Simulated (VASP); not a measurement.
Write the native input for VASP 6.6.1 that does the following.

```
Task                   : relaxation of cell and atoms
Functional             : PBE
Dispersion             : D4
Potentials or basis    : VASP PAW PBE potentials, release 64 (Hf_pv, N)
Cutoff                 : 600 eV
k mesh                 : 13 × 13 × 13
Occupations            : methfessel-paxton, width 0.05 eV
Spin                   : no spin polarisation
Dipole correction      : no
Further INCAR settings : ALGO = Normal; EDIFF = 1e-07; IBRION = 2; EDIFFG = -0.005; NSW = 60; ISIF = 3
```

The structure of HfN lies in POSCAR:

```
HfN
1.0
    3.1904660000      0.0000000000      0.0000000000
    1.5952330000      2.7630246059      0.0000000000
    1.5952330000      0.9210082020      2.6050045806
Hf N
1 1
Direct
    0.0000000000      0.0000000000      0.0000000000
    0.5000000000      0.5000000000      0.5000000000
```

These files were run (other wordings do the same):

INCAR

```
PREC = Accurate
ENCUT = 600
EDIFF = 1E-7
ISMEAR = 1
SIGMA = 0.05
LREAL = False
LASPH = True
NELM = 120
ALGO = Normal
ISIF = 3
LWAVE = False
LCHARG = False
GGA = PE
IVDW = 13
IBRION = 2
NSW = 60
EDIFFG = -0.005
GGA_COMPAT = False
NELMIN = 4
```

KPOINTS

```
regular mesh
0
Gamma
  13 13 13
```

Potentials or basis: VASP PAW PBE potentials, release 64 (Hf_pv, N).

Launch:

```sh
$ cat potpaw_PBE.64/Hf_pv/POTCAR potpaw_PBE.64/N/POTCAR > POTCAR
$ mpirun -np 1 vasp_std > vasp.out
```

It gave:

```json
{
  "Relaxed volume": "11.45 Å³/atom",
  "Relaxed cell": "a = 3.187 Å, b = 3.187 Å, c = 3.187 Å, α = 60.00°, β = 60.00°, γ = 60.00°",
  "Space group after relaxing (to 0.1 Å)": "Fm-3m (No. 225)",
  "Energy gained by relaxing": "0.1 meV/atom",
  "Ionic steps": "3",
  "Pressure after relaxing": "0.0 GPa",
  "Band gap on the k mesh": "zero (an odd number of electrons rules out a gap without spin polarisation)",
  "Dispersion energy per atom": "-0.284 eV"
}
```

Caveat: spin-orbit coupling is left out, which moves the levels of the heavy elements; an odd number of electrons without spin polarisation forces a metal; a magnetic or distorted state may lie lower.

It took 99 s on 1 thread of Intel Xeon 8481C, on a shared host, peak memory 0.19 GiB.
